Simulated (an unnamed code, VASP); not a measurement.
**Two plane-wave programs on Os**

```
Os
1.0
    -1.37737    1.37737    4.12894
     1.37737   -1.37737    4.12894
     1.37737    1.37737   -4.12894
Os
2
Direct
  0.85004 0.85004 0.00000
  0.14996 0.14996 0.00000
```

Alike in both runs: functional PBEsol; k mesh 28 × 28 × 28; occupations gaussian, width 0.1 eV; no spin polarisation.

The unnamed code relaxed the structure, and its values are those at the end. VASP's run is a single point on that final structure, the one shown.

|  | VASP | unnamed code |
| --- | --- | --- |
| version | VASP 6.6.1 | unnamed code |
| potentials or method | VASP PAW PBE potentials, release 64 (Os_sv_GW) | scalar-relativistic, plane waves, PAW |
| plane-wave cutoff (eV) | 560 | 420 |
| valence electrons in the cell | 32 | 32 |

The unnamed code gave:

```
gap on the k mesh at the Fermi level (eV) : none
pressure (GPa)                            : 0.0
rms of the force components (eV/Å)        : 0.000
```

Task: Estimate VASP's values.

Result: gap on the k mesh at the Fermi level (eV): none; pressure (GPa): -1.2; rms of the force components (eV/Å): 0.008.

VASP's potentials were made for PBE, not for PBEsol. A gap of «none» marks a metal or a gap that the smearing closes. The functional is the same, so the differences come from potentials, cutoffs and numerics.

Spin-orbit coupling is off throughout.
